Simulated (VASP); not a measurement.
A run of VASP 6.6.1:

INCAR

```
PREC = Accurate ; ENCUT = 520
EDIFF = 1E-7 ; ISMEAR = 0
SIGMA = 0.02 ; LREAL = False
LASPH = True ; NELM = 60
ALGO = Normal ; ISIF = 2
LWAVE = False ; LCHARG = False
GGA = PE ; NBANDS = 50
```

The input KPOINTS:

```
regular mesh
0
Gamma
  12 12 2
```

The input POSCAR:

```
GeSb4Te7
1.0
    4.2339927260      0.0000000000      0.0000000000
   -2.1169963630      3.6667452602      0.0000000000
    0.0000000000      0.0000000000     25.2577529839
Ge Sb Te
1 4 7
Direct
    0.0000000000      0.0000000000      0.5000000000
    0.6666666667      0.3333333333      0.9194909064
    0.3333333333      0.6666666667      0.3504651712
    0.3333333333      0.6666666667      0.0805090936
    0.6666666667      0.3333333333      0.6495348288
    0.3333333333      0.6666666667      0.8505098002
    0.6666666667      0.3333333333      0.1494901998
    0.0000000000      0.0000000000      0.7182597554
    0.6666666667      0.3333333333      0.4318353765
    0.3333333333      0.6666666667      0.5681646235
    0.0000000000      0.0000000000      0.0000000000
    0.0000000000      0.0000000000      0.2817402446
```

Potentials or basis: VASP PAW PBE potentials, release 64 (Ge_d, Sb, Te).

Run with:

```console
$ cat potpaw_PBE.64/Ge_d/POTCAR potpaw_PBE.64/Sb/POTCAR potpaw_PBE.64/Te/POTCAR > POTCAR
$ mpirun -np 1 vasp_std > vasp.out
```

Hardware: 1 thread of Intel(R) Xeon(R) Platinum 8488C (Sapphire Rapids) (shared host).

Estimate the wall time of this run.

Run time: 16 min on 1 thread of Intel(R) Xeon(R) Platinum 8488C (Sapphire Rapids) (shared host), peak memory 0.89 GiB. Counts: scf iterations 18, k points 38.
